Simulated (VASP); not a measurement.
A run of VASP 6.6.1:

Contents of INCAR:

```
PREC = Accurate
ENCUT = 600
EDIFF = 1E-7
ISMEAR = 0
SIGMA = 0.02
LREAL = F
LASPH = T
NELM = 120
ALGO = Normal
ISIF = 3
LWAVE = F
LCHARG = F
GGA = PE
IBRION = 2
NSW = 100
EDIFFG = -0.002
GGA_COMPAT = F
NELMIN = 4
```

KPOINTS

```
Automatic mesh
0
Gamma
  8 8 8
```

File POSCAR:

```
CaO
1.0
    0.0000000000      2.3900000000      2.3900000000
    2.3900000000      0.0000000000      2.3900000000
    2.3900000000      2.3900000000      0.0000000000
Ca O
1 1
Direct
    0.0000000000      0.0000000000      0.0000000000
    0.5000000000      0.5000000000      0.5000000000
```

Potentials or basis: VASP PAW PBE potentials, release 64 (Ca_sv, O).

Run with:

```sh
$ cat potpaw_PBE.64/Ca_sv/POTCAR potpaw_PBE.64/O/POTCAR > POTCAR
$ mpirun -np 1 vasp_std > vasp.out
```

Hardware: 1 thread of Intel Xeon 8481C (shared host).

Problem. How long does it take, and how much memory?

Solution. It took 24 s on 1 thread of Intel Xeon 8481C (shared host), peak memory 0.17 GiB. Counts: scf iterations 36, k points 29, ion steps 3.
